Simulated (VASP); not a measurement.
The system is Be7S.

```
CELL_PARAMETERS angstrom
3.78217 0.00000 0.00000
-1.89109 3.27546 0.00000
0.00000 0.00000 5.94667
ATOMIC_POSITIONS crystal
Be 0.47815 0.52185 0.62891
Be 0.47815 0.95629 0.62891
Be 0.04371 0.52185 0.62891
Be 0.47815 0.52185 0.37109
Be 0.47815 0.95629 0.37109
Be 0.04371 0.52185 0.37109
Be 0.66667 0.33333 0.00000
S 0.00000 0.00000 0.50000
```

The cell was generated, and may not be a known phase.

| Property | Result |
| --- | --- |
| Program | VASP 6.6.1 |
| Task | relaxation of cell and atoms |
| Functional | PBE |
| Potentials or basis | VASP PAW PBE potentials, release 64 (Be, S) |
| Cutoff | 600 eV |
| k mesh | 5 × 5 × 3 |
| Occupations | gaussian, width 0.2 eV |
| Spin | no spin polarisation |

At the start: pressure 69.6 GPa; volume 9.21 Å³/atom.

**Question.** How do energy, volume and symmetry change on relaxing?

**Answer.** Over 12 steps the energy falls by 1670.8 meV/atom and the volume is 11.81 Å³/atom (+28.2 %); space group P-6m2 (No. 187, to 0.1 Å) before and after.

Step by step:
```csv
step,energy change (eV),largest force (eV/Å),pressure (GPa),volume (Å³)
1,0.0000,10.9897,69.58,73.67
2,-9.6438,3.5622,-4.06,125.05
3,-11.8227,1.9132,1.74,99.97
4,-12.5805,0.6748,-2.74,103.27
5,-12.6718,0.7609,-4.27,105.12
6,-12.9797,0.6635,-3.11,100.87
7,-13.2260,0.3683,0.87,93.06
8,-13.3057,0.2157,0.54,93.30
9,-13.3277,0.4207,0.50,93.52
10,-13.3572,0.1442,0.19,94.46
11,-13.3600,0.1811,0.21,94.25
12,-13.3664,0.0308,-0.08,94.44
```

Final structure:
```
CELL_PARAMETERS angstrom
4.31472 0.00000 0.00000
-2.15736 3.73666 0.00000
0.00000 0.00000 5.85784
ATOMIC_POSITIONS crystal
Be 0.49736 0.50264 0.71956
Be 0.49736 0.99472 0.71956
Be 0.00528 0.50264 0.71956
Be 0.49736 0.50264 0.28044
Be 0.49736 0.99472 0.28044
Be 0.00528 0.50264 0.28044
Be 0.66667 0.33333 0.00000
S 0.00000 0.00000 0.50000
```

Caveat: the k points lie up to 0.36 Å⁻¹ apart in the final cell, too coarse for converged energies and pressures of a metal; the volume moved by over 15 % at a fixed basis, so the end points are rough.

Time and hardware: the PBE cell relaxation behind this (8 atoms in its input) needed 4.4 min of wall time on one MPI rank of Intel Xeon 8481C. The command was `mpirun -np 1 vasp_std > vasp.out`. The host was shared with other jobs.
